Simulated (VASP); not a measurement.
Runs of VASP 6.6.1 on GaSb. The structure is that of space group I-4m2 (No. 119), or close to it. The cells are those of the table. 

| cell | gap on the mesh (eV) | pressure (GPa) |
| --- | --- | --- |
| a = 4.331, b = 4.331, c = 4.542 Å, angles 58.4, 58.4, 63.2°, 2 atoms | 0.14 | 0.0 |
| a = 4.219, b = 4.219, c = 4.326 Å, angles 59.2, 59.2, 61.7°, 2 atoms | 0.20 | (a) |
| a = 4.436, b = 4.436, c = 4.542 Å, angles 59.2, 59.2, 61.6°, 2 atoms | (c) | -2.0 |
| a = 4.275, b = 4.275, c = 4.434 Å, angles 58.8, 58.8, 62.5°, 2 atoms | 0.21 | (b) |

Alike in all rows: task single point; level PBE; potentials or basis VASP PAW PBE potentials, release 64 (Ga_d, Sb); no spin polarisation; k mesh 14 × 14 × 14; cutoff (eV) 520; smearing gaussian 0.15 eV.

Task: Fill in the values left out.

Result: (a) 5.6; (b) 2.5; (c) 0.16.

Caveats: semilocal functionals underestimate gaps, and a narrow one can read as zero; spin-orbit coupling is left out, which moves the levels of the heavy elements; the cell stands under pressure (at least some runs).

A k mesh can miss the band edges, and the runs leave out spin-orbit coupling on Ga, Sb.

Time and hardware: 4 timed runs behind this (PBE single point; inputs of 2 atoms) took 97 s to 2.8 min of wall time each, on one MPI rank of Intel Xeon 6975P-C (Granite Rapids). Launch command: `mpirun -np 1 vasp_std > vasp.out`. The hosts were shared with other jobs.
